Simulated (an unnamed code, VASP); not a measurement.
## One calculation of In2SbSe3, two programs

```xyz
6
Lattice="7.3441 0.0000 0.0000 -3.6721 6.3602 0.0000 0.0000 0.0000 3.6545" Properties=species:S:1:pos:R:3 pbc="T T T"
In    0.0000    4.2401    0.0000
In    3.6721    2.1201    0.0000
Sb    0.0000    0.0000    0.0000
Se    3.6721    0.0000    1.8273
Se   -1.8360    3.1801    1.8273
Se    1.8360    3.1801    1.8273
```

Change from the starting cell: species swapped into the LaGe2Ir3 type (P6/mmm, No. 191).

Alike in both runs: functional PBE; k mesh 6 × 6 × 8; occupations gaussian, width 0.1 eV; no spin polarisation.

The unnamed code relaxed the structure, and its values are those at the end. VASP's run is a single point on that final structure, the one shown.

|  | VASP | unnamed code |
| --- | --- | --- |
| version | VASP 6.6.1 | unnamed code |
| potentials or method | VASP PAW PBE potentials, release 64 (In_d, Sb, Se) | scalar-relativistic, plane waves, PAW |
| plane-wave cutoff (eV) | 520 | 420 |
| valence electrons in the cell | 49 | 89 |

```tsv
	VASP	unnamed code	unnamed code less VASP
gap on the k mesh at the Fermi level (eV)	none	none	-
pressure (GPa)	0.0	0.0	-0.01
```

A gap of «none» marks a metal or a gap that the smearing closes. The functional is the same, so the differences come from potentials, cutoffs and numerics. VASP's potentials hold 49 valence electrons a cell and the unnamed code's 89, so a difference there can come from the potentials and not from the codes.

Neither program's run includes spin-orbit coupling.

Cost of the runs:

|  | unnamed code | VASP |
| --- | --- | --- |
| wall time | 58 s | not given |
| run on | 1 thread | 1 core |
| processor | AMD EPYC 9R45 (Zen 5) | Intel Xeon 6975P-C (Granite Rapids) |
| launch command | `dft run input.yaml --threads 1 --pin off --max-ram 2560MiB --backend cpu --events-out ev --progress --plain --runs-dir out` | `mpirun -np 1 vasp_std > vasp.out` |

Each time is that of a single run on a shared host, so it is rough. The unnamed code's time covers its whole relaxation, of 10 steps. The unnamed code was a development build. These times show the scale of the cost.
